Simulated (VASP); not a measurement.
A run of VASP 6.6.1 is set up as follows.

Contents of INCAR:

```
SYSTEM = HfO2
PREC = Accurate
ENCUT = 520
EDIFF = 1E-7
ISMEAR = 0
SIGMA = 0.01
LREAL = .FALSE.
LASPH = .TRUE.
NELM = 100
ALGO = Normal
ISIF = 2
LWAVE = .FALSE.
LCHARG = .FALSE.
LDIPOL = .TRUE.
IDIPOL = 3
DIPOL = 0.5 0.5 0.303
GGA = PE
NBANDS = 18
```

The input KPOINTS:

```
Automatic mesh
0
G
  9 9 1
  0 0 0
```

Contents of POSCAR:

```
HfO2
1.0
    3.0960358552      0.0000000000      0.0000000000
   -1.5480179276      2.6812457016      0.0000000000
    0.0000000000      0.0000000000     29.6840926408
Hf O
1 2
Direct
    0.3333333333      0.6666666667      0.3031926934
    0.6666666667      0.3333333333      0.3420346023
    0.6666666667      0.3333333333      0.2643507846
```

Potentials or basis: VASP PAW PBE potentials, release 64 (Hf_pv, O).

Command:

```sh
$ cat potpaw_PBE.64/Hf_pv/POTCAR potpaw_PBE.64/O/POTCAR > POTCAR
$ mpirun -np 1 vasp_std > vasp.out
```

**Question.** What does it give for the band gap on the k mesh?

**Answer.** 2.09 eV, indirect (least direct gap 2.13 eV).

**Question.** Estimate the largest force.

**Answer.** 0.286 eV/Å.

Forces on the atoms (eV/Å):
```
Hf   0.000  0.000  0.000
O    0.000  0.000  0.286
O    0.000  0.000 -0.286
```

Caveat: spin-orbit coupling is left out, which moves the levels of the heavy elements.

Timing: the PBE single point behind this (3 atoms in its input) needed 74 s on one MPI rank of Intel Xeon Platinum 8259CL (Skylake/Cascade Lake). The host was shared with other jobs.
